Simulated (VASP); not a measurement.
Wanted: the native input for a VASP 6.6.1 run.

- Task: single point
- Functional: PBEsol
- Potentials or basis: VASP PAW PBE potentials, release 64 (La, Rh_pv, I)
- Cutoff: 520 eV
- k mesh: 4 × 4 × 4
- Occupations: fermi-dirac, width 0.03 eV
- Spin: no spin polarisation
- Dipole correction: no
- Further INCAR settings: ALGO = Normal; EDIFF = 1e-06; NBANDS = 44

The structure of LaRhI6 lies in POSCAR:

```
LaRhI6
1.0
    6.5807820973      3.7994163142      2.4097213025
   -6.5807820973      3.7994163142      2.4097213025
    0.0000000000     -7.5988326319      2.4097212970
La Rh I
1 1 6
Direct
    0.5000000000      0.5000000000      0.5000000000
    0.0000000000      0.0000000000      0.0000000000
    1.0035020056      0.3001575412      0.3001575412
    0.3001575412      1.0035020056      0.3001575412
    0.3001575412      0.3001575412      1.0035020056
   -0.0035020056      0.6998424588      0.6998424588
    0.6998424588     -0.0035020056      0.6998424588
    0.6998424588      0.6998424588     -0.0035020056
```

These files were run (other wordings do the same):

INCAR

```
SYSTEM = LaRhI6
PREC     = Accurate       ! precision mode
ENCUT    = 520            ! plane-wave cutoff, eV
EDIFF    = 1E-6           ! SCF threshold, eV
ISMEAR   = -1             ! smearing method
SIGMA    = 0.03           ! smearing width, eV
LREAL    = .FALSE.        ! projectors in reciprocal space
LASPH    = .TRUE.         ! aspherical terms in the spheres
NELM     = 100            ! most SCF steps
ALGO     = Normal         ! electronic algorithm
ISIF     = 2              ! what is computed and relaxed
LWAVE    = .FALSE.        ! write WAVECAR
LCHARG   = .TRUE.         ! write CHGCAR
GGA      = PS             ! functional
LELF     = .TRUE.         ! ELF
LVHAR    = .TRUE.       
NBANDS   = 44             ! bands
```

KPOINTS

```
regular mesh
0
G
  4 4 4
  0 0 0
```

Potentials or basis: VASP PAW PBE potentials, release 64 (La, Rh_pv, I).

Launch:

```sh
$ cat potpaw_PBE.64/La/POTCAR potpaw_PBE.64/Rh_pv/POTCAR potpaw_PBE.64/I/POTCAR > POTCAR
$ mpirun -np 1 vasp_std > vasp.out
```

It gave:

```
Pressure               : 0.0 GPa
Largest force          : 0.006 eV/Å
Band gap on the k mesh : 0.91 eV
```

Caveat: the PAW data sets were made with another functional, which shifts forces and pressure a little; spin-orbit coupling is left out, which moves the levels of the heavy elements.

Wall time 14 min on 1 thread of Intel Xeon 8259CL (shared host), peak memory 0.62 GiB.
